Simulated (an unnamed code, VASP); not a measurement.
Two plane-wave programs on W3Au

```
W Au
1.0
     0.00000    3.20815    3.20815
     3.20815    0.00000    3.20815
     3.20815    3.20815    0.00000
W Au
3 1
Direct
  0.50000 0.50000 0.50000
  0.25000 0.25000 0.25000
  0.75000 0.75000 0.75000
  0.00000 0.00000 0.00000
```

Alike in both runs: functional PBE; k mesh 4 × 4 × 4; occupations gaussian, width 0.1 eV; no spin polarisation.

The unnamed code relaxed the structure, and its values are those at the end. VASP's run is a single point on that final structure, the one shown.

|  | VASP | unnamed code |
| --- | --- | --- |
| version | VASP 6.6.1 | unnamed code |
| potentials or method | VASP PAW PBE potentials, release 64 (W_sv, Au) | scalar-relativistic, plane waves, PAW |
| plane-wave cutoff (eV) | 500 | 420 |
| valence electrons in the cell | 53 | 61 |

|  | VASP | unnamed code | unnamed code less VASP |
| --- | --- | --- | --- |
| gap on the k mesh at the Fermi level (eV) | none | none | - |
| pressure (GPa) | 0.2 | 0.0 | -0.20 |

A gap of «none» marks a metal or a gap that the smearing closes. With one functional, cell and mesh, what is left measures potentials, basis and numerics. VASP's potentials hold 53 valence electrons a cell and the unnamed code's 61, so a difference there can come from the potentials and not from the codes.

The k mesh is coarse, so the values compare programs but aren't converged. Neither program's run includes spin-orbit coupling.

Cost of the runs:

- unnamed code: 4.1 s of wall time on 1 thread of an Intel Xeon 6975P-C (Granite Rapids), started by `dft run input.yaml --threads 1 --pin off --max-ram 2560MiB --backend cpu --events-out ev --progress --plain --runs-dir out`.

Each time is that of a single run on a host shared with other jobs, which can slow it. The unnamed code's time covers its whole relaxation, of 5 steps. The unnamed code was a development build.
